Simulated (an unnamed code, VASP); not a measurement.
**Two plane-wave programs on Cs2AgBiBr6**

```
CELL_PARAMETERS angstrom
0.00000 5.61610 5.61610
5.61610 0.00000 5.61610
5.61610 5.61610 0.00000
ATOMIC_POSITIONS crystal
Cs 0.25000 0.25000 0.25000
Cs 0.75000 0.75000 0.75000
Ag 0.50000 0.50000 0.50000
Bi 0.00000 0.00000 0.00000
Br 0.25055 0.74945 0.25055
Br 0.25055 0.74945 0.74945
Br 0.74945 0.25055 0.74945
Br 0.74945 0.25055 0.25055
Br 0.25055 0.25055 0.74945
Br 0.74945 0.74945 0.25055
```

Alike in both runs: task relaxation of cell and atoms; functional LDA; k mesh 4 × 4 × 4; occupations fermi-dirac, width 0.02 eV; no spin polarisation.

|  | VASP | unnamed code |
| --- | --- | --- |
| version | VASP 6.6.1 | unnamed code |
| potentials or method | VASP PAW LDA potentials, release 64 (Cs_sv, Ag, Bi_d, Br) | PAW plane waves |
| plane-wave cutoff (eV) | 600 | 420 |
| valence electrons in the cell | 86 | 94 |

|  | VASP | unnamed code | unnamed code less VASP |
| --- | --- | --- | --- |
| gap on the k mesh at the Fermi level, each at its own relaxed structure (eV) | 0.95 | 0.94 | -0.006 |
| relaxed volume (Å³/atom) | 33.34 | 33.27 | -0.070 |
| relaxed length of the cell vector where the two differ most in proportion (Å) | 7.783 | 7.778 | -0.0054 |

The unnamed code warns that its potentials were made for another functional, while VASP's fit it. LDA's correlation is that of Perdew and Zunger in VASP and of Perdew and Wang (1992) in the unnamed code. VASP's potentials hold 86 valence electrons a cell and the unnamed code's 94, so a difference there can come from the potentials and not from the codes.

Neither program's run includes spin-orbit coupling.

Time and hardware:

- unnamed code: 11 s of wall time on 4 threads of an Intel Xeon Platinum 8488C (Sapphire Rapids), started by `dft run input.yaml --threads 4 --pin off --max-ram 10240MiB --backend cpu --events-out ev --progress --plain --runs-dir out`.

Each time is that of a single run on a shared host, so it is rough. The unnamed code's time covers its whole relaxation, of 5 steps. The unnamed code was a development build. These times show the scale of the cost.
